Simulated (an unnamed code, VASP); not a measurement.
Two plane-wave programs on Cr

The input INCAR:

```
SYSTEM = Cr
PREC     = Accurate       ! precision mode
ENCUT    = 520            ! plane-wave cutoff, eV
EDIFF    = 1E-6           ! SCF threshold, eV
ISMEAR   = -1             ! smearing method
SIGMA    = 0.1            ! smearing width, eV
LREAL    = .False.        ! projectors in reciprocal space
LASPH    = .True.         ! aspherical terms in the spheres
NELM     = 80             ! most SCF steps
ALGO     = Normal         ! electronic algorithm
ISIF     = 2              ! what is computed and relaxed
LWAVE    = .False.        ! write WAVECAR
LCHARG   = .False.        ! write CHGCAR
GGA      = CA             ! functional
NBANDS   = 19             ! bands
```

The input KPOINTS:

```
regular mesh
0
Gamma
  17 17 8
  0 0 0
```

POSCAR

```
Cr
1.0
    2.4030851793      0.0000000000      0.0000000000
   -1.2015425897      2.0811328127      0.0000000000
    0.0000000000      0.0000000000      4.2866676921
Cr
2
Direct
    0.3333333333      0.6666666667      0.2500000000
    0.6666666667      0.3333333333      0.7500000000
```

Input for the unnamed code:

```yaml
crystal:
  lattice:
    - [2.4030851793, 0.0, 0.0]
    - [-1.2015425897, 2.0811328127, 0.0]
    - [0.0, 0.0, 4.2866676921]
  atoms:
    - { symbol: Cr, position: [0.3333333333, 0.6666666667, 0.25] }
    - { symbol: Cr, position: [0.6666666667, 0.3333333333, 0.75] }
hamiltonian:
  xc: lda
  pseudopotentials:
    kind: paw
    paw:
      Cr: "pseudopotentials/Cr.paw"
basis:
  ecutwfc: 420
  fft_grid_basis: typed
kpoints:
  mp_grid: { grid: [17, 17, 8], shift: [0, 0, 0] }
magnetization:
  spin_polarized: false
scf:
  occupations: { method: fermi_dirac, width: 0.1 }
  lower_state_search: "off"
output:
  stress: true
```

Alike in both runs: task single point; functional LDA; k mesh 17 × 17 × 8; occupations fermi-dirac, width 0.1 eV; no spin polarisation.

|  | VASP | unnamed code |
| --- | --- | --- |
| version | VASP 6.6.1 | unnamed code |
| potentials or method | VASP PAW LDA potentials, release 64 (Cr_pv), cutoff 520 eV | plane waves (420 eV) with PAW, scalar-relativistic |
| valence electrons in the cell | 24 | 28 |

```csv
,VASP,unnamed code,unnamed code less VASP
pressure (GPa),12.4,12.2,-0.20
"traceless stress, the component that is largest in VASP (GPa)",-0.82,-0.73,+0.097
```

LDA's correlation is that of Perdew and Zunger in VASP and of Perdew and Wang (1992) in the unnamed code. VASP's potentials hold 24 valence electrons a cell and the unnamed code's 28, so a difference there can come from the potentials and not from the codes.
